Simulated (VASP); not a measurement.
# La2O3 (P1) in VASP: single point with PBE

Aim: the single point of La2O3 with PBE.

Everything below comes from runs of VASP 6.6.1. Logs are shortened: lines on timing, memory, paths and dates and some standing lists are left out, and cuts for length are marked.

### 1 The cell of the first run

The typed cell holds 90 atoms: a = 11.821 Å, b = 11.821 Å, c = 12.375 Å, α = 90.00°, β = 90.00°, γ = 120.00°.

### 2 Single point, PBE

INCAR

```
SYSTEM = La2O3
  PREC = Accurate
  ENCUT = 600
  EDIFF = 1E-6
  ISMEAR = -1
  SIGMA = 0.01
  LREAL = Auto
  LASPH = .True.
  NELM = 200
  ALGO = Normal
  ISIF = 2
  LWAVE = .False.
  LCHARG = .True.
  GGA = PE
  LELF = .True.
  LVHAR = .True.
  NBANDS = 411
  GGA_COMPAT = .False.
  LMAXMIX = 6
```

KPOINTS

```
regular mesh
0
Gamma
  1 1 1
  0 0 0
```

POSCAR

```
La2O3
1.0
   11.8213768407     -0.0000000868      0.0000000000
   -5.9106883452     10.2376126952      0.0000000000
    0.0000000000      0.0000000000     12.3746660110
La O
36 54
Direct
    0.2219527306      0.1107078404      0.3764509117
    0.1107810806      0.2217733971      0.1239357360
    0.2219692554      0.1107477130      0.8764902402
    0.1107954324      0.2217975742      0.6239439187
    0.2218986586      0.4440802044      0.3764272696
    0.1108258123      0.5552666115      0.1239118227
    0.2218416324      0.4439458400      0.8765094179
    0.1108240779      0.5551208435      0.6239575628
    0.2218279355      0.7773694883      0.3765165738
    0.1107254464      0.8884329192      0.1239449425
    0.2219762375      0.7774277995      0.8764583684
    0.1108146564      0.8885426304      0.6239527305
    0.5552352492      0.1107152353      0.3764962557
    0.4442006131      0.2218308089      0.1239410151
    0.5551959479      0.1106284861      0.8764264829
    0.4441346070      0.2218598383      0.6239346781
    0.5552972641      0.4441249523      0.3764459054
    0.4441657343      0.5552596405      0.1239240475
    0.5551781560      0.4440362363      0.8765059681
    0.4440378502      0.5550541304      0.6239621083
    0.5552858332      0.7773586296      0.3764982548
    0.4441030844      0.8884552000      0.1239846838
    0.5552889454      0.7774216119      0.8764293689
    0.4441331164      0.8884413262      0.6238866514
    0.8885987340      0.1107432188      0.3764757075
    0.7774336605      0.2218381269      0.1239499991
    0.8885403422      0.1107885213      0.8764691285
    0.7774471920      0.2218551882      0.6238890614
    0.8886240446      0.4441064298      0.3764597719
    0.7774981798      0.5551489273      0.1238983972
    0.8885574410      0.4440016861      0.8764614618
    0.7774102661      0.5551188958      0.6239674566
    0.8885118621      0.7772899431      0.3764891741
    0.7775049934      0.8884967614      0.1239402153
    0.8885522915      0.7774341033      0.8764441645
    0.7775455934      0.8886174706      0.6239144550
    0.2219522013      0.1107008894      0.1773252795
    0.1108398151      0.2218416600      0.3229933586
   -0.0004249621     -0.0005333393      0.0003036001
    0.2219437546      0.1107311683      0.6774329690
    0.1107727326      0.2217478288      0.8230688625
   -0.0002926860     -0.0002686425      0.5003389983
    0.2219126834      0.4440571781      0.1772113104
    0.1108117285      0.5551738513      0.3229400895
   -0.0004651692      0.3327452904      0.0000529188
    0.2218545309      0.4439715038      0.6775157373
    0.1108139183      0.5551749672      0.8231201522
   -0.0001855210      0.3330667376      0.5001960733
    0.2219223414      0.7774348560      0.1774931194
    0.1107303219      0.8885013982      0.3230560031
   -0.0002142212      0.6663514511      0.0003627593
    0.2219025906      0.7773888352      0.6773078027
    0.1107869478      0.8884842890      0.8230462750
   -0.0003613686      0.6661855533      0.5000806989
    0.5552438634      0.1106819047      0.1774849220
    0.4441731429      0.2218676194      0.3230249153
    0.3331969898     -0.0004461696      0.0001308853
    0.5551890298      0.1106633853      0.6772373057
    0.4441832117      0.2218304120      0.8230233049
    0.3328559595     -0.0003057636      0.5001366270
    0.5552454803      0.4440919195      0.1772678868
    0.4441086426      0.5551764975      0.3229570211
    0.3330102125      0.3328303689      0.0000749837
    0.5552338290      0.4440807265      0.6774998200
    0.4440743064      0.5551700996      0.8231050908
    0.3330719020      0.3330535543      0.5002931764
    0.5552912013      0.7774378913      0.1774761407
    0.4441204316      0.8884684644      0.3232349391
    0.3331548773      0.6666025376      0.0002983812
    0.5552707508      0.7773321856      0.6772351550
    0.4441518285      0.8884527650      0.8228364167
    0.3328016319      0.6659850080      0.5002555434
    0.8885578053      0.1107198778      0.1773909701
    0.7774649849      0.2218582694      0.3230999114
    0.6662562188     -0.0004435328      0.0001160988
    0.8885910335      0.1108262616      0.6773835303
    0.7773808781      0.2218234179      0.8229461486
    0.6665221326     -0.0003266371      0.5002294382
    0.8886112958      0.4440348828      0.1773436655
    0.7774737649      0.5551140218      0.3229215729
    0.6663589069      0.3328196163      0.0003160104
    0.8885898635      0.4440682371      0.6773959616
    0.7774587704      0.5551566845      0.8231528447
    0.6663267101      0.3330884500      0.5002559647
    0.8885352790      0.7773445238      0.1774251676
    0.7774877482      0.8885077987      0.3231037831
    0.6664076317      0.6665087935      0.0001605234
    0.8885446717      0.7773606898      0.6773306190
    0.7774958027      0.8885732875      0.8229354044
    0.6663488051      0.6660280108      0.5000341837
```

Potentials or basis: VASP PAW PBE potentials, release 64 (La, O).

The run is started by

```sh
$ cat potpaw_PBE.64/La/POTCAR potpaw_PBE.64/O/POTCAR > POTCAR
$ mpirun -np 1 vasp_gam > vasp.out
```

OUTCAR:

```text
SYSTEM = La2O3
   PREC = Accurate
   ENCUT = 600
   EDIFF = 1E-6
   ISMEAR = -1
   LREAL = Auto
   LASPH = .True.
   NELM = 200
   ISIF = 2
   GGA = PE

 ion  position               nearest neighbor table
   1  0.222  0.111  0.376-  50 2.37  56 2.37  38 2.37  37 2.46  60 2.74  42 2.74  66 2.74
   2  0.111  0.222  0.124-  37 2.37  43 2.37  73 2.37  38 2.46  39 2.74  63 2.74  45 2.74
   3  0.222  0.111  0.876-  41 2.37  59 2.37  53 2.37  40 2.46  63 2.74  57 2.74  39 2.74
   4  0.111  0.222  0.624-  76 2.37  46 2.37  40 2.37  41 2.46  42 2.74  66 2.74  48 2.74
   5  0.222  0.444  0.376-  44 2.37  62 2.37  38 2.37  43 2.47  72 2.74  48 2.74  66 2.74
   6  0.111  0.555  0.124-  79 2.37  49 2.37  43 2.37  44 2.46  51 2.74  69 2.74  45 2.75
[... 70 lines left out ...]
  77  0.777  0.222  0.823-  15 2.37  31 2.37  27 2.37  28 2.46
  78  0.667  1.000  0.500-  36 2.74  25 2.74  28 2.74  21 2.74  24 2.74  13 2.74
  79  0.889  0.444  0.177-  26 2.37   6 2.37  30 2.37  29 2.46
  80  0.777  0.555  0.323-  29 2.37  17 2.37  33 2.37  30 2.46
  81  0.666  0.333  0.000-  26 2.74  14 2.74  30 2.74  31 2.74  15 2.74  19 2.74
  82  0.889  0.444  0.677-  32 2.37   8 2.37  28 2.37  31 2.46
  83  0.777  0.555  0.823-  31 2.37  35 2.37  19 2.37  32 2.46
  84  0.666  0.333  0.500-  32 2.74  17 2.74  16 2.74  28 2.74  29 2.74  13 2.74
  85  0.889  0.777  0.177-  34 2.37  10 2.37  30 2.37  33 2.46
  86  0.777  0.889  0.323-  21 2.37  25 2.37  33 2.37  34 2.46
  87  0.666  0.667  0.000-  34 2.74  23 2.74  35 2.74  18 2.74  19 2.74  30 2.74
  88  0.889  0.777  0.677-  32 2.37  36 2.37  12 2.37  35 2.46
  89  0.777  0.889  0.823-  35 2.37  23 2.37  27 2.37  36 2.46
  90  0.666  0.666  0.500-  17 2.74  33 2.74  32 2.74  21 2.74  20 2.74  36 2.75

  LATTYP: Found a hexagonal cell.
 ALAT       =    11.8213768407
 C/A-ratio  =     1.0468041225

  Lattice vectors:

 A1 = (  11.8213768407,  -0.0000000868,   0.0000000000)
 A2 = (  -5.9106883452,  10.2376126952,   0.0000000000)
 A3 = (   0.0000000000,   0.0000000000,  12.3746660110)

Analysis of symmetry for initial positions (statically):
=====================================================================
 Subroutine PRICEL returns:
 Original cell was already a primitive cell.

 Routine SETGRP: Setting up the symmetry group for a
 hexagonal supercell.

 Subroutine GETGRP returns: Found  1 space group operations
 (whereof  1 operations were pure point group operations)
 out of a pool of 24 trial point group operations.

The static configuration has the point symmetry C_1 .

Analysis of symmetry for dynamics (positions and initial velocities):
[... 270 lines left out ...]
   ISYM   =      2    0-nonsym 1-usesym 2-fastsym
   POTIM  = 0.5000    time-step for ionic-motion
   TEBEG  =    0.0;   TEEND  =   0.0 temperature during run
   PSTRESS=    0.0 pullay stress
   NELECT =     720.0000    total number of electrons
   NUPDOWN=      -1.0000    fix difference up-down
   EMIN   =  10.00;   EMAX   =-10.00  energy-range for DOS
   EFERMI =   0.00;   METHOD = LEGACY
   ISMEAR =    -1;   SIGMA  =   0.01  broadening in eV -4-tet -1-fermi 0-gaus
   EFERMI_NEDOS =   21; number of points for ismear=-14 and -15
   IALGO  =     38    algorithm
   IMIX   =      4    mixing-type and parameters
     AMIX     =   0.40;   BMIX     =  1.00
     AMIX_MAG =   1.60;   BMIX_MAG =  1.00
  volume/ion in A,a.u.               =      16.64       112.29
  Fermi-wavevector in a.u.,A,eV,Ry     =   1.282485  2.423545 22.378420  1.644767
  Thomas-Fermi vector in A             =   2.414794
   LORBIT       =      0    0 simple, 1 ext, 2 COOP (PROOUT), +10 PAW based schemes
   GGA     = PE    functional components
   LHFCALC =     F    Hartree Fock is set to
   AEXX    =    0.0000 exact exchange contribution
   IVDW    =     0    specifies the selected vdW correction
   LEPSILON=     F    determine dielectric tensor
   LRPA    =     F    only Hartree local field effects (RPA)
 non-spin polarized calculation
  energy-cutoff  :      600.00
  volume of cell :     1497.62
 maximum number of plane-waves:     25000
 NGX is ok and might be reduce to    96

 number of electron     719.9999993 magnetization

 Free energy of the ion-electron system (eV)
  ---------------------------------------------------
  ext. energy  EPLUGINS =         0.00000000
  ---------------------------------------------------
  free energy    TOTEN  =      -753.03815394 eV

  energy without entropy =     -753.03815394  energy(sigma->0) =     -753.03815394

 E-fermi :   6.0039     XC(G=0): -10.3851

 val. band max:        5.7424399030   @ k =   0.0000   0.0000   0.0000
 cond. band min:       9.6637750897   @ k =   0.0000   0.0000   0.0000
 fundamental gap:      3.9213351867
 Fermi energy:         6.0038661467

 k-point     1 :       0.0000    0.0000    0.0000
  band No.  band energies     occupation
      1     -24.0562      2.00000
      2     -23.9643      2.00000
      3     -23.9331      2.00000
      4     -23.9167      2.00000
      5     -23.9165      2.00000
      6     -23.9164      2.00000
[... 364 lines left out ...]
    371      10.0629      0.00000
    372      10.1869      0.00000
 [bands above 372 left out]

------------------------ aborting loop because EDIFF is reached ----------------------------------------

  FORCE on cell =-STRESS in cart. coord.  units (eV):
  Direction    XX          YY          ZZ          XY          YZ          ZX
  --------------------------------------------------------------------------------------
  -------------------------------------------------------------------------------------
  Total       -4.8382339     -4.8397798     -2.8950882      0.0041779     -0.0088041     -0.0016298
  in kB       -5.1760349     -5.1776888     -3.0972206      0.0044696     -0.0094188     -0.0017435
  external PRESSURE =      -4.4836481 kB  Pullay stress =       0.0000000 kB

 VOLUME and BASIS-vectors are now :
 -----------------------------------------------------------------------------
  energy-cutoff  :      600.00
  volume of cell :     1497.62
      direct lattice vectors                 reciprocal lattice vectors
    11.821376841 -0.000000087  0.000000000     0.084592516  0.048839511  0.000000000
    -5.910688345 10.237612695  0.000000000     0.000000001  0.097679023  0.000000000
     0.000000000  0.000000000 12.374666011     0.000000000  0.000000000  0.080810262

 POSITION                                       TOTAL-FORCE (eV/Angst)
 -----------------------------------------------------------------------------------
      1.96943      1.13338      4.65845         0.000008     -0.000195     -0.013428
     -0.00125      2.27043      1.53366        -0.000286     -0.000340      0.013509
      1.96939      1.13379     10.84627        -0.000462     -0.000695     -0.014353
     -0.00122      2.27068      7.72110        -0.000360     -0.000370      0.013292
     -0.00167      4.54632      4.65816         0.000648     -0.000224     -0.013704
     -1.97189      5.68460      1.53337         0.000102     -0.001027      0.013759
[... 82 lines left out ...]
      3.93899      9.09687     10.18355         0.001111     -0.000801      0.006511
      3.94048      6.81854      6.18776        -0.001176      0.004492      0.001844
 -----------------------------------------------------------------------------------
    total drift:                               -0.007428      0.019018     -0.049473

  FREE ENERGIE OF THE ION-ELECTRON SYSTEM (eV)
  ---------------------------------------------------
  free  energy   TOTEN  =      -753.0381539435 eV

  energy  without entropy=     -753.0381539435  energy(sigma->0) =     -753.03815394
```

It took 50 min on 1 thread of Intel Xeon Platinum 8375C at 2.90GHz (Ice Lake), shared host; peak memory 1.8 GiB.

What came out:

| Item | Value |
| --- | --- |
| Free energy | -753.0382 eV |
| Pressure | -0.4 GPa |
| Largest force | 0.015 eV/Å |
| Band gap on the k mesh | 3.92 eV |

Forces on the atoms (eV/Å):
```
La   0.000  0.000 -0.013
La   0.000  0.000  0.014
La   0.000 -0.001 -0.014
La   0.000  0.000  0.013
La   0.001  0.000 -0.014
La   0.000 -0.001  0.014
La   0.000  0.000 -0.014
La   0.000  0.000  0.013
La   0.001  0.000 -0.014
La   0.000  0.000  0.015
La   0.000 -0.001 -0.015
La   0.000 -0.001  0.013
La  -0.001  0.001 -0.014
La  -0.001  0.000  0.014
La   0.000  0.000 -0.013
La   0.000  0.000  0.012
La  -0.001 -0.001 -0.014
La   0.001 -0.001  0.014
La   0.001  0.000 -0.014
La  -0.001  0.000  0.013
La  -0.001  0.001 -0.015
La   0.001  0.000  0.014
La   0.000  0.000 -0.014
La   0.000  0.000  0.014
La  -0.001 -0.001 -0.014
La   0.000 -0.002  0.014
La   0.001  0.000 -0.014
La   0.000 -0.001  0.015
La   0.000  0.000 -0.014
La   0.000  0.000  0.014
La   0.001  0.000 -0.013
La   0.000 -0.001  0.013
La   0.000  0.000 -0.014
La  -0.001 -0.001  0.014
La   0.000 -0.001 -0.013
La  -0.001 -0.001  0.013
O    0.000 -0.001 -0.005
O    0.000 -0.001  0.006
O    0.001  0.003 -0.002
O   -0.001  0.000 -0.005
O    0.000 -0.001  0.006
O    0.002  0.000 -0.002
O   -0.001 -0.001 -0.004
O    0.000  0.000  0.006
O    0.001  0.004  0.002
O   -0.001  0.001 -0.005
O    0.000  0.000  0.005
O    0.000  0.000 -0.001
O   -0.001  0.000 -0.006
O    0.000  0.000  0.005
O    0.000  0.001 -0.003
O    0.000  0.000 -0.004
O    0.000  0.000  0.006
O    0.001  0.003  0.001
O   -0.001  0.000 -0.005
O   -0.001  0.000  0.005
O   -0.002  0.001  0.000
O    0.000  0.000 -0.004
O   -0.001 -0.001  0.006
O    0.003  0.000  0.001
O    0.000  0.000 -0.005
O    0.000 -0.001  0.006
O    0.000  0.003  0.001
O   -0.001 -0.001 -0.005
O    0.001 -0.001  0.006
O    0.000 -0.001 -0.001
O   -0.001 -0.001 -0.006
O    0.000 -0.001  0.004
O    0.001 -0.002 -0.002
O    0.000  0.000 -0.004
O   -0.001  0.000  0.007
O    0.002  0.003  0.000
O    0.000  0.001 -0.005
O    0.000  0.000  0.005
O    0.002  0.003  0.000
O    0.000 -0.002 -0.004
O    0.001  0.000  0.007
O   -0.001  0.000 -0.001
O    0.000  0.001 -0.005
O    0.000  0.000  0.005
O    0.000  0.002 -0.002
O   -0.001  0.000 -0.004
O    0.000  0.000  0.005
O    0.002  0.000 -0.001
O    0.000  0.000 -0.005
O    0.001 -0.001  0.005
O    0.001 -0.001  0.000
O    0.001  0.001 -0.004
O    0.001 -0.001  0.007
O   -0.001  0.004  0.002
```

Caveat: the k points lie up to 0.61 Å⁻¹ apart; spin-orbit coupling is left out, which moves the levels of the heavy elements.
